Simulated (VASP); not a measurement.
Write the native input for VASP 6.6.1 that does the following.

```
Task                   : single point
Functional             : PBE
Dispersion             : D3(BJ)
Potentials or basis    : VASP PAW PBE potentials, release 64 (Ga_d, Sb, Si)
Cutoff                 : 400 eV
k mesh                 : 6 × 6 × 1
Occupations            : gaussian, width 0.05 eV
Spin                   : collinear spin
Starting moments       : [0.0, 0.0, 2.0] μB
Dipole correction      : yes
Further INCAR settings : ALGO = Normal; EDIFF = 1e-06; NBANDS = 22; NELMDL = -8
```

The structure of GaSiSb lies in POSCAR:

```
GaSiSb
1.0
    4.3491655207      0.0000000000      0.0000000000
   -2.1745827604      3.7664878262      0.0000000000
    0.0000000000      0.0000000000     16.2051453226
Ga Sb Si
1 1 1
Direct
    0.3333333333      0.6666666667      0.2903488509
    0.6666666667      0.3333333333      0.2468351823
    1.0000000000      0.8888888889      0.3677106272
```

These files were run (other wordings do the same):

INCAR

```
SYSTEM = GaSiSb
PREC = Accurate ; ENCUT = 400
EDIFF = 1E-6 ; ISMEAR = 0
SIGMA = 0.05 ; LREAL = .FALSE.
LASPH = .TRUE. ; NELM = 200
ALGO = Normal ; ISIF = 2
LWAVE = .FALSE. ; LCHARG = .FALSE.
ISPIN = 2 ; MAGMOM = 0 0 2
LORBIT = 11 ; LDIPOL = .TRUE.
IDIPOL = 3 ; DIPOL = 0.5 0.5 0.302
GGA = PE ; IVDW = 12
NBANDS = 22 ; GGA_COMPAT = .FALSE.
NELMDL = -8
```

KPOINTS

```
Automatic mesh
0
G
  6 6 1
  0 0 0
```

Potentials or basis: VASP PAW PBE potentials, release 64 (Ga_d, Sb, Si).

Launch:

```console
$ cat potpaw_PBE.64/Ga_d/POTCAR potpaw_PBE.64/Sb/POTCAR potpaw_PBE.64/Si/POTCAR > POTCAR
$ mpirun -np 1 vasp_std > vasp.out
```

It gave:

The largest force is 1.391 eV/Å, the band gap on the k mesh is zero (filled and empty bands overlap) and the net moment is 0.00 μB per cell. The valence electrons inside the program's atomic spheres are Ga 11.71; Sb 2.46; Si 1.54. The dispersion energy per atom is -0.209 eV.

Caveat: spin-orbit coupling is left out, which moves the levels of the heavy elements.

Run time: 2.1 min on 1 thread of Intel(R) Xeon(R) 6975P-C (Granite Rapids), on a shared host, peak memory 0.4 GiB.
